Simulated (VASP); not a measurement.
Wanted: the native input for a VASP 6.6.1 run.

```yaml
Task: single point
Functional: PBE
Potentials_or_basis: VASP PAW PBE potentials, release 64 (C)
Cutoff: 520 eV
k_mesh: 15 × 15 × 1
Occupations: gaussian, width 0.1 eV
Spin: no spin polarisation
Dipole_correction: yes
Further_INCAR_settings: ALGO = Normal; EDIFF = 1e-06; NBANDS = 26
```

The structure of C lies in POSCAR:

```
C
1.0
    2.4665086558      0.0000000000      0.0000000000
   -1.2332543279      2.1360591546      0.0000000000
    0.0000000000      0.0000000000     58.6655500286
C
8
Direct
    0.0000000000      0.0000000000      0.1278433424
    0.6666666667      0.3333333333      0.1278461324
    0.0000000000      0.0000000000      0.4625115000
    0.3333333333      0.6666666667      0.4625087099
    0.0000000000      0.0000000000      0.5374885000
    0.6666666667      0.3333333333      0.5374912901
    0.0000000000      0.0000000000      0.8721566576
    0.3333333333      0.6666666667      0.8721538676
```

One way to write it, as run:

INCAR

```
SYSTEM = C
PREC = Accurate
ENCUT = 520
EDIFF = 1E-6
ISMEAR = 0
SIGMA = 0.1
LREAL = .FALSE.
LASPH = .TRUE.
NELM = 60
ALGO = Normal
ISIF = 2
LWAVE = .FALSE.
LCHARG = .FALSE.
LDIPOL = .TRUE.
IDIPOL = 3
DIPOL = 0.5 0.5 0.500
GGA = PE
NBANDS = 26
```

KPOINTS

```
regular mesh
0
G
  15 15 1
  0 0 0
```

Potentials or basis: VASP PAW PBE potentials, release 64 (C).

Command:

```console
$ cat potpaw_PBE.64/C/POTCAR > POTCAR
$ mpirun -np 1 vasp_std > vasp.out
```

It gave:

- Band gap on the k mesh: zero (filled and empty bands touch)

Wall time 6.2 min on 1 thread of Intel(R) Xeon(R) Platinum 8259CL CPU @ 2.50GHz (Skylake/Cascade Lake), on a shared host, peak memory 0.44 GiB.
